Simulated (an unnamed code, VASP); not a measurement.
Ta4N3: VASP beside the unnamed code

```
CELL_PARAMETERS angstrom
-2.17857 2.17857 4.27268
2.17857 -2.17857 4.27268
2.17857 2.17857 -4.27268
ATOMIC_POSITIONS crystal
Ta 0.00000 0.50000 0.50000
Ta 0.26075 0.26075 0.00000
Ta 0.50000 0.00000 0.50000
Ta 0.73925 0.73925 0.00000
N 0.75000 0.25000 0.50000
N 0.00000 0.00000 0.00000
N 0.25000 0.75000 0.50000
```

Alike in both runs: functional PBEsol; k mesh 12 × 12 × 12; occupations gaussian, width 0.1 eV; no spin polarisation.

The unnamed code relaxed the structure, and its values are those at the end. VASP's run is a single point on that final structure, the one shown.

```csv
,VASP,unnamed code
version,VASP 6.6.1,unnamed code
potentials or method,"VASP PAW PBE potentials, release 64 (Ta_pv, N)","scalar-relativistic, plane waves, PAW"
plane-wave cutoff (eV),520,420
valence electrons in the cell,59,67
```

|  | VASP | unnamed code | unnamed code less VASP |
| --- | --- | --- | --- |
| gap on the k mesh at the Fermi level (eV) | none | none | - |
| pressure (GPa) | 0.7 | 0.0 | -0.74 |
| rms of the force components (eV/Å) | 0.010 | 0.000 | -0.0098 |

VASP's potentials were made for PBE, not for PBEsol. A gap of «none» marks a metal or a gap that the smearing closes. With one functional, cell and mesh, what is left measures potentials, basis and numerics. VASP's potentials hold 59 valence electrons a cell and the unnamed code's 67, so a difference there can come from the potentials and not from the codes.

Spin-orbit coupling is off throughout.

How long it took:

|  | VASP | unnamed code |
| --- | --- | --- |
| wall time | not given | 82 s |
| run on | 1 core | 2 threads |
| processor | Intel Xeon Platinum 8259CL (Skylake/Cascade Lake) | Arm Neoverse V2 |
| launch command | `mpirun -np 1 vasp_std > vasp.out` | `dft run input.yaml --threads 2 --pin off --max-ram 5120MiB --backend cpu --events-out ev --progress --plain --runs-dir out` |

Each time is that of a single run on a shared host, so it is rough. The unnamed code's time covers its whole relaxation, of 4 steps. The unnamed code was a development build. These times show the scale of the cost.
